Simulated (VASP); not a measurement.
Runs of VASP 6.6.1 on TlPd3. The structure is that of space group I4/mmm (No. 139), or close to it. The cells are those of the table. 

| task | cell | gap on the mesh (eV) | pressure (GPa) |
| --- | --- | --- | --- |
| electric field gradients | a = 4.694 Å, angles 128.4, 128.4, 76.1°, 4 atoms | none | 7.5 |
| single point | a = 4.852 Å, angles 128.4, 128.4, 76.1°, 4 atoms | none | (b) |
| electric field gradients | a = 4.741 Å, angles 128.7, 128.7, 75.5°, 4 atoms | none | 3.4 |
| single point | a = 4.818 Å, angles 129.0, 129.0, 75.0°, 4 atoms | none | (a) |
| electric field gradients | a = 4.723 Å, angles 129.0, 129.0, 74.9°, 4 atoms | none | 7.4 |

Alike in all rows: level PBEsol; potentials or basis VASP PAW PBE potentials, release 64 (Tl_d, Pd); no spin polarisation; k mesh 12 × 12 × 12; cutoff (eV) 520; smearing fermi-dirac 0.08 eV.

Q: Estimate the missing entries.

A: (a) -3.2; (b) -8.3.

Caveats: the PAW data sets were made with another functional, which shifts forces and pressure a little; spin-orbit coupling is left out, which moves the levels of the heavy elements; the cell stands under pressure (at least some runs); the cell stands under tension (at least some runs).

A k mesh can miss the band edges, and the runs leave out spin-orbit coupling on Pd, Tl.

A gap of «none» marks levels without a gap at the run's occupations.

Run times: 5 timed runs behind this (inputs of 4 atoms) needed 3.4 to 4.1 min of wall time each (median 3.7 min), on one MPI rank of AMD EPYC 9R45 (Zen 5). Launch command: `mpirun -np 1 vasp_std > vasp.out`. The hosts were shared, so the times are rough.
